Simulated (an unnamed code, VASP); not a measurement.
# TiC: VASP beside the unnamed code

```
Ti C
1.0
     0.00000    2.16617    2.16617
     2.16617    0.00000    2.16617
     2.16617    2.16617    0.00000
Ti C
1 1
Direct
  0.00000 0.00000 0.00000
  0.50000 0.50000 0.50000
```

Alike in both runs: functional PBE; k mesh 15 × 15 × 15; occupations methfessel-paxton of order 1, width 0.1 eV; no spin polarisation.

The unnamed code relaxed the structure, and its values are those at the end. VASP's run is a single point on that final structure, the one shown.

```csv
,VASP,unnamed code
version,VASP 6.6.1,unnamed code
potentials or method,"VASP PAW PBE potentials, release 64 (Ti_sv, C)",plane-wave PAW DFT
plane-wave cutoff (eV),600,420
valence electrons in the cell,16,16
```

```tsv
	VASP	unnamed code	unnamed code less VASP
pressure (GPa)	0.2	0.0	-0.15
```

The functional is the same, so the differences come from potentials, cutoffs and numerics.

Time and hardware:

- unnamed code: 1.9 s of wall time on 8 threads of an AMD EPYC 7R43 (Zen 3), started by `dft run input.yaml --threads 8 --pin off --max-ram 19783MiB --backend cpu --events-out ev --progress --plain --runs-dir out`.

Each run was timed once on a shared host, so it is rough. The unnamed code's time covers its whole relaxation, of 3 steps. The unnamed code was a development build.
